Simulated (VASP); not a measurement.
Wanted: the native input for a VASP 6.6.1 run.

```
Task                   : single point
Functional             : PBE
Potentials or basis    : VASP PAW PBE potentials, release 64 (Ta_sv_GW, Nb_sv, O)
Cutoff                 : 700 eV
k mesh                 : 4 × 4 × 2
Occupations            : gaussian, width 0.15 eV
Spin                   : no spin polarisation
Dipole correction      : no
Further INCAR settings : ALGO = Normal; EDIFF = 1e-06; NBANDS = 44
```

The structure of TaNb2O5 lies in POSCAR:

```
TaNb2O5
1.0
    3.6995312430      0.0000000000      0.0000000000
    0.0000000000      3.6995312430      0.0000000000
    0.0000000000      0.0000000000      6.3026901846
Ta Nb O
1 2 5
Direct
    0.0000000000      0.0000000000      0.5000000000
    0.0000000000      0.0000000000      0.0000000000
    0.5000000000      0.5000000000      0.5000000000
    0.0000000000      0.5000000000      0.3142283601
    0.5000000000      0.0000000000      0.6857716399
    0.5000000000      0.0000000000      0.3142283601
    0.0000000000      0.5000000000      0.6857716399
    0.5000000000      0.5000000000      0.0000000000
```

The cell was generated, and may not be a known phase.

These files were run (other wordings do the same):

INCAR

```
SYSTEM = TaNb2O5
PREC     = Accurate       ! precision mode
ENCUT    = 700            ! plane-wave cutoff, eV
EDIFF    = 1E-6           ! SCF threshold, eV
ISMEAR   = 0              ! smearing method
SIGMA    = 0.15           ! smearing width, eV
LREAL    = .False.        ! projectors in reciprocal space
LASPH    = .True.         ! aspherical terms in the spheres
NELM     = 120            ! most SCF steps
ALGO     = Normal         ! electronic algorithm
ISIF     = 2              ! what is computed and relaxed
LWAVE    = .False.        ! write WAVECAR
LCHARG   = .False.        ! write CHGCAR
GGA      = PE             ! functional
NBANDS   = 44             ! bands
GGA_COMPAT= .False.
```

KPOINTS

```
Automatic mesh
0
Gamma
  4 4 2
  0 0 0
```

Potentials or basis: VASP PAW PBE potentials, release 64 (Ta_sv_GW, Nb_sv, O).

Command:

```bash
$ cat potpaw_PBE.64/Ta_sv_GW/POTCAR potpaw_PBE.64/Nb_sv/POTCAR potpaw_PBE.64/O/POTCAR > POTCAR
$ mpirun -np 1 vasp_std > vasp.out
```

Results of the run:

The pressure is 0.0 GPa and the largest force is 0.025 eV/Å. The band gap on the k mesh is zero (an odd number of electrons rules out a gap without spin polarisation).

Caveat: the k points lie up to 0.50 Å⁻¹ apart, too coarse for converged energies and pressures of a metal; spin-orbit coupling is left out, which moves the levels of the heavy elements; an odd number of electrons without spin polarisation forces a metal; a magnetic or distorted state may lie lower.

Run time: 120 s on 1 thread of Intel(R) Xeon(R) Platinum 8375C CPU @ 2.90GHz (Ice Lake), with other jobs on the host, peak memory 0.27 GiB.
